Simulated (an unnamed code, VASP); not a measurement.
One calculation of Al2Pt, two programs

```
Al Pt
1.0
     3.88603    0.00000    0.00010
     0.00000    3.88603    0.00010
    -1.94293   -1.94293    3.25022
Al Pt
2 1
Direct
  0.75003 0.24997 0.50000
  0.24997 0.75003 0.50000
  0.00000 0.00000 0.00000
```

Change from the starting cell: band edges of the strained film's bulk.

Alike in both runs: task single point; functional r2SCAN; k mesh 9 × 9 × 11; occupations gaussian, width 0.1 eV; no spin polarisation.

|  | VASP | unnamed code |
| --- | --- | --- |
| version | VASP 6.6.1 | unnamed code |
| potentials or method | VASP PAW PBE potentials, release 64 (Al, Pt) | scalar-relativistic, plane waves, PAW |
| plane-wave cutoff (eV) | 520 | 500 |
| valence electrons in the cell | 16 | 24 |

```tsv
	VASP	unnamed code	unnamed code less VASP
gap on the k mesh at the Fermi level (eV)	none	none	-
pressure (GPa)	6.7	6.9	+0.24
traceless stress, the component that is largest in VASP (GPa)	-6.90	-6.91	-0.011
```

VASP's potentials were made for PBE, not for r2SCAN. A gap of «none» marks a metal or a gap that the smearing closes. VASP's potentials hold 16 valence electrons a cell and the unnamed code's 24, so a difference there can come from the potentials and not from the codes.

Neither program's run includes spin-orbit coupling.

Run times:

|  | VASP | unnamed code |
| --- | --- | --- |
| wall time | not given | 3.4 s |
| run on | 1 core | 4 threads |
| processor | AMD EPYC 7R13 (Zen 3) | Intel Xeon 6975P-C (Granite Rapids) |
| launch command | `mpirun -np 1 vasp_std > vasp.out` | `dft run input.yaml --threads 4 --pin off --max-ram 10240MiB --backend cpu --events-out ev --progress --plain --runs-dir out` |

Each time is that of a single run on a shared host, so it is rough. A time includes anything else that the run computed. The unnamed code was a development build.
